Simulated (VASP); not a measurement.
# SnSeS in VASP: single point with PBE+D3(BJ)

Aim: the single point of SnSeS with PBE+D3(BJ).

Program: VASP 6.6.1. These are calculated values, not measurements. Logs are shortened: lines on timing, memory, paths and dates and some standing lists are left out, and cuts for length are marked.

## (1) The cell of the first run

The cell holds a slab with vacuum, 3 atoms: a = 3.255 Å, b = 3.255 Å, c = 32.000 Å, α = 90.00°, β = 90.00°, γ = 120.00°.

## (2) Single point, PBE+D3(BJ)

INCAR reads:

```
SYSTEM = SnSeS
PREC = Accurate ; ENCUT = 400
EDIFF = 1E-6 ; ISMEAR = 0
SIGMA = 0.1 ; LREAL = .FALSE.
LASPH = .TRUE. ; NELM = 120
ALGO = Normal ; ISIF = 2
LWAVE = .FALSE. ; LCHARG = .FALSE.
LDIPOL = .TRUE. ; IDIPOL = 3
DIPOL = 0.5 0.5 0.500 ; GGA = PE
IVDW = 12 ; NBANDS = 20
GGA_COMPAT = .FALSE. ; NELMDL = -8
```

KPOINTS reads:

```
Automatic mesh
0
G
  6 6 1
  0 0 0
```

POSCAR reads:

```
SnSeS
1.0
    3.2553898400      0.0000000000      0.0000000000
   -1.6276949200      2.8192503007      0.0000000000
    0.0000000000      0.0000000000     32.0000000000
Sn S Se
1 1 1
Direct
    0.0000000000      0.0000000000      0.5000000000
    0.3333333333      0.6666666667      0.5477536082
    0.3333333333      0.6666666667      0.4522463918
```

Potentials or basis: VASP PAW PBE potentials, release 64 (Sn_d, S, Se).

Command:

```sh
> cat potpaw_PBE.64/Sn_d/POTCAR potpaw_PBE.64/S/POTCAR potpaw_PBE.64/Se/POTCAR > POTCAR
> mpirun -np 1 vasp_std > vasp.out
```

OUTCAR:

```text
SYSTEM = SnSeS
   PREC = Accurate
   ENCUT = 400
   EDIFF = 1E-6
   ISMEAR = 0
   LREAL = .FALSE.
   LASPH = .TRUE.
   NELM = 120
   ISIF = 2
   GGA = PE
   IVDW = 12
   NELMDL = -8
 IVDW          = 12

 ion  position               nearest neighbor table
   1  0.000  0.000  0.500-   2 2.42   3 2.42   2 2.42   3 2.42   2 2.42   3 2.42
   2  0.333  0.667  0.548-   1 2.42   1 2.42   1 2.42
   3  0.333  0.667  0.452-   1 2.42   1 2.42   1 2.42

  LATTYP: Found a hexagonal cell.
 ALAT       =     3.2553898400
 C/A-ratio  =     9.8298518988

  Lattice vectors:

 A1 = (   3.2553898400,   0.0000000000,   0.0000000000)
 A2 = (  -1.6276949200,   2.8192503007,   0.0000000000)
 A3 = (   0.0000000000,   0.0000000000,  32.0000000000)

Analysis of symmetry for initial positions (statically):
=====================================================================
 Subroutine PRICEL returns:
 Original cell was already a primitive cell.

 Routine SETGRP: Setting up the symmetry group for a
 hexagonal supercell.

 Subroutine GETGRP returns: Found  6 space group operations
 (whereof  6 operations were pure point group operations)
 out of a pool of 24 trial point group operations.

The static configuration has the point symmetry C_3v.

Analysis of symmetry for dynamics (positions and initial velocities):
=====================================================================
 Subroutine PRICEL returns:
 Original cell was already a primitive cell.

 Routine SETGRP: Setting up the symmetry group for a
 hexagonal supercell.

 Subroutine GETGRP returns: Found  6 space group operations
 (whereof  6 operations were pure point group operations)
 out of a pool of 24 trial point group operations.

The dynamic configuration has the point symmetry C_3v.

 Subroutine INISYM returns: Found  6 space group operations
 (whereof  6 operations are pure point group operations),
 and found     1 'primitive' translations

----------------------------------------------------------------------------------------

                                     Primitive cell

  volume of cell :     293.6883

  direct lattice vectors                    reciprocal lattice vectors
     3.255389840  0.000000000  0.000000000     0.307182872  0.177352114  0.000000000
    -1.627694920  2.819250301  0.000000000     0.000000000  0.354704227  0.000000000
     0.000000000  0.000000000 32.000000000     0.000000000  0.000000000  0.031250000

  length of vectors
     3.255389840  3.255389840 32.000000000     0.354704227  0.354704227  0.031250000

  position of ions in fractional coordinates (direct lattice)
     0.000000000  0.000000000  0.500000000
     0.333333333  0.666666667  0.547753608
     0.333333333  0.666666667  0.452246392

  ion indices of the primitive-cell ions
   primitive index   ion index
                 1           1
                 2           2
                 3           3

----------------------------------------------------------------------------------------

 KPOINTS: Automatic mesh

Automatic generation of k-mesh.
 Grid dimensions read from file:
 generate k-points for:    6    6    1

 Generating k-lattice:

  Cartesian coordinates                     Fractional coordinates (reciprocal lattice)
     0.051197145  0.029558686  0.000000000     0.166666667  0.000000000  0.000000000
     0.000000000  0.059117371  0.000000000     0.000000000  0.166666667  0.000000000
     0.000000000  0.000000000  0.031250000     0.000000000  0.000000000  1.000000000

  Length of vectors
     0.059117371  0.059117371  0.031250000

  Shift w.r.t. Gamma in fractional coordinates (k-lattice)
     0.000000000  0.000000000  0.000000000

 Subroutine IBZKPT returns following result:
 ===========================================

 Found      7 irreducible k-points:

 Following reciprocal coordinates:
            Coordinates               Weight
  0.000000  0.000000  0.000000      1.000000
  0.166667  0.000000  0.000000      6.000000
  0.333333  0.000000  0.000000      6.000000
  0.500000  0.000000  0.000000      3.000000
  0.166667  0.166667  0.000000      6.000000
  0.333333  0.166667  0.000000     12.000000
  0.333333  0.333333  0.000000      2.000000
   k-points           NKPTS =      7   k-points in BZ     NKDIM =      7   number of bands    NBANDS=     20
   number of dos      NEDOS =    301   number of ions     NIONS =      3
   total plane-waves  NPLWV = 120960
   dimension x,y,z NGX =    24 NGY =   24 NGZ =  210
   dimension x,y,z NGXF=    48 NGYF=   48 NGZF=  420
   ions per type =               1   1   1
   NGX,Y,Z   is equivalent  to a cutoff of  12.26, 12.26, 10.91 a.u.
   NGXF,Y,Z  is equivalent  to a cutoff of  24.51, 24.51, 21.82 a.u.
 SYSTEM =  SnSeS
   PREC   = accura    normal or accurate (medium, high low for compatibility)
   ISTART =      0    job   : 0-new  1-cont  2-samecut
   ICHARG =      2    charge: 1-file 2-atom 10-const
   ISPIN  =      1    spin polarized calculation?
   LNONCOLLINEAR =      F non collinear calculations
   LSORBIT =      F    spin-orbit coupling
   LASPH  =      T    aspherical Exc in radial PAW
   ENCUT  =  400.0 eV  29.40 Ry    5.42 a.u.   5.31  5.31 52.18*2*pi/ulx,y,z
   NELM   =    120;   NELMIN=  2; NELMDL= -8     # of ELM steps
   EDIFF  = 0.1E-05   stopping-criterion for ELM
   LREAL  =      F    real-space projection
   EDIFFG = 0.1E-04   stopping-criterion for IOM
   NSW    =      0    number of steps for IOM
   IBRION =     -1    ionic relax: 0-MD 1-quasi-New 2-CG
   NFREE  =      0    steps in history (QN), initial steepest desc. (CG)
   ISIF   =      2    stress and relaxation
   ISYM   =      2    0-nonsym 1-usesym 2-fastsym
   POTIM  = 0.5000    time-step for ionic-motion
   TEBEG  =    0.0;   TEEND  =   0.0 temperature during run
   PSTRESS=    0.0 pullay stress
   NELECT =      26.0000    total number of electrons
   NUPDOWN=      -1.0000    fix difference up-down
   EMIN   =  10.00;   EMAX   =-10.00  energy-range for DOS
   EFERMI =   0.00;   METHOD = LEGACY
   ISMEAR =     0;   SIGMA  =   0.10  broadening in eV -4-tet -1-fermi 0-gaus
   EFERMI_NEDOS =   21; number of points for ismear=-14 and -15
   IALGO  =     38    algorithm
   IMIX   =      4    mixing-type and parameters
     AMIX     =   0.40;   BMIX     =  1.00
     AMIX_MAG =   1.60;   BMIX_MAG =  1.00
  volume/ion in A,a.u.               =      97.90       660.64
  Fermi-wavevector in a.u.,A,eV,Ry     =   0.729632  1.378804  7.243232  0.532363
  Thomas-Fermi vector in A             =   1.821402
   LORBIT       =      0    0 simple, 1 ext, 2 COOP (PROOUT), +10 PAW based schemes
   GGA     = PE    functional components
   LHFCALC =     F    Hartree Fock is set to
   AEXX    =    0.0000 exact exchange contribution
   IVDW    =    12    specifies the selected vdW correction
   LEPSILON=     F    determine dielectric tensor
   LRPA    =     F    only Hartree local field effects (RPA)
 non-spin polarized calculation
 Gauss-broadening in eV      SIGMA  =   0.10
  energy-cutoff  :      400.00
  volume of cell :      293.69
 maximum number of plane-waves:      5363
 NGX is ok and might be reduce to    24
   NGX = 11   NGY = 11   NGZ =105

 number of electron      26.0000011 magnetization

 dipolmoment           0.000000      0.000000      0.034374 electrons x Angstroem

 Free energy of the ion-electron system (eV)
  ---------------------------------------------------
  ext. energy  EPLUGINS =         0.00000000
  ---------------------------------------------------
  free energy    TOTEN  =        -9.11618635 eV

  energy without entropy =       -9.11330168  energy(sigma->0) =       -9.11474402

 E-fermi :  -2.3473     XC(G=0):  -2.4016

 val. band max:       -2.4382111624   @ k =   0.0000   0.0000   0.0000
 cond. band min:      -2.2408139616   @ k =   0.5000   0.0000   0.0000
 fundamental gap:      0.1973972008
 Fermi energy:        -2.3472584685

 k-point     1 :       0.0000    0.0000    0.0000
  band No.  band energies     occupation
      1     -25.0728      2.00000
      2     -25.0728      2.00000
      3     -24.9388      2.00000
      4     -24.8655      2.00000
      5     -24.8655      2.00000
      6     -19.7681      2.00000
[... 12 lines left out ...]
     19       2.7237      0.00000
     20       2.9514      0.00000

 k-point     2 :       0.1667    0.0000    0.0000
  band No.  band energies     occupation
      1     -25.1041      2.00000
      2     -25.0143      2.00000
      3     -24.9334      2.00000
      4     -24.8973      2.00000
      5     -24.8763      2.00000
      6     -19.2881      2.00000
[... 12 lines left out ...]
     19       3.4862      0.00000
     20       3.6770      0.00000

 k-point     3 :       0.3333    0.0000    0.0000
  band No.  band energies     occupation
      1     -25.1735      2.00000
      2     -25.0572      2.00000
      3     -24.9083      2.00000
      4     -24.8844      2.00000
      5     -24.8136      2.00000
      6     -17.9677      2.00000
[... 12 lines left out ...]
     19       4.0830      0.00000
     20       4.4574      0.00000

 k-point     4 :       0.5000    0.0000    0.0000
  band No.  band energies     occupation
      1     -25.2103      2.00000
      2     -25.1135      2.00000
      3     -24.9123      2.00000
      4     -24.8302      2.00000
      5     -24.7729      2.00000
      6     -16.8401      2.00000
[... 12 lines left out ...]
     19       4.8692      0.00000
     20       6.3324      0.00000

 k-point     5 :       0.1667    0.1667    0.0000
  band No.  band energies     occupation
      1     -25.1253      2.00000
      2     -25.0167      2.00000
      3     -24.9660      2.00000
      4     -24.9026      2.00000
      5     -24.8261      2.00000
      6     -18.3755      2.00000
[... 12 lines left out ...]
     19       3.9726      0.00000
     20       4.3359      0.00000

 k-point     6 :       0.3333    0.1667    0.0000
  band No.  band energies     occupation
      1     -25.1527      2.00000
      2     -25.0821      2.00000
      3     -24.9397      2.00000
      4     -24.8922      2.00000
      5     -24.7777      2.00000
      6     -16.9459      2.00000
[... 12 lines left out ...]
     19       4.8340      0.00000
     20       5.9094      0.00000

 k-point     7 :       0.3333    0.3333    0.0000
  band No.  band energies     occupation
      1     -25.1127      2.00000
      2     -25.0409      2.00000
      3     -24.9815      2.00000
      4     -24.9373      2.00000
      5     -24.7787      2.00000
      6     -16.2663      2.00000
[... 12 lines left out ...]
     19       6.4768      0.00000
     20       6.6440      0.00000

------------------------ aborting loop because EDIFF is reached ----------------------------------------

 vacuum level on the upper side and lower side of the slab       (xc-potential included)         0.324        -0.341

 Edisp (eV)   -0.97318

 E8    (eV) :    -0.4391

  FORCE on cell =-STRESS in cart. coord.  units (eV):
  Direction    XX          YY          ZZ          XY          YZ          ZX
  --------------------------------------------------------------------------------------
  -------------------------------------------------------------------------------------
  Total      16.12642    16.12642    13.93089     0.00000     0.00000     0.00000
  in kB      87.97555    87.97555    75.99809     0.00000     0.00000     0.00000
  external pressure =       83.98 kB  Pullay stress =        0.00 kB

 VOLUME and BASIS-vectors are now :
 -----------------------------------------------------------------------------
  energy-cutoff  :      400.00
  volume of cell :      293.69
      direct lattice vectors                 reciprocal lattice vectors
     3.255389840  0.000000000  0.000000000     0.307182872  0.177352114  0.000000000
    -1.627694920  2.819250301  0.000000000     0.000000000  0.354704227  0.000000000
     0.000000000  0.000000000 32.000000000     0.000000000  0.000000000  0.031250000

 POSITION                                       TOTAL-FORCE (eV/Angst)
 -----------------------------------------------------------------------------------
      0.00000      0.00000     16.00000         0.000000      0.000000      2.858178
     -0.00000      1.87950     17.52812        -0.000000      0.000000      3.139005
     -0.00000      1.87950     14.47188         0.000000     -0.000000     -5.997183
 -----------------------------------------------------------------------------------
    total drift:                                0.000000     -0.000000     -0.000169

  FREE ENERGIE OF THE ION-ELECTRON SYSTEM (eV)
  ---------------------------------------------------
  free  energy   TOTEN  =       -10.0893635494 eV

  energy  without entropy=      -10.0864788739  energy(sigma->0) =      -10.08792121

 vacuum level on the upper side and lower side of the slab         2.913         2.236
```

It took 64 s on 1 thread of Intel Xeon Platinum 8488C (Sapphire Rapids), shared host; peak memory 0.34 GiB.

Results:

```yaml
Free_energy: -10.0894 eV
Largest_force: 5.997 eV/Å
Band_gap_on_the_k_mesh: 0.20 eV (least direct gap 1.36 eV)
Dispersion_energy_per_atom: -0.324 eV
```

Forces on the atoms (eV/Å):
```
Sn   0.000  0.000  2.858
S    0.000  0.000  3.139
Se   0.000  0.000 -5.997
```

Caveat: spin-orbit coupling is left out, which moves the levels of the heavy elements.
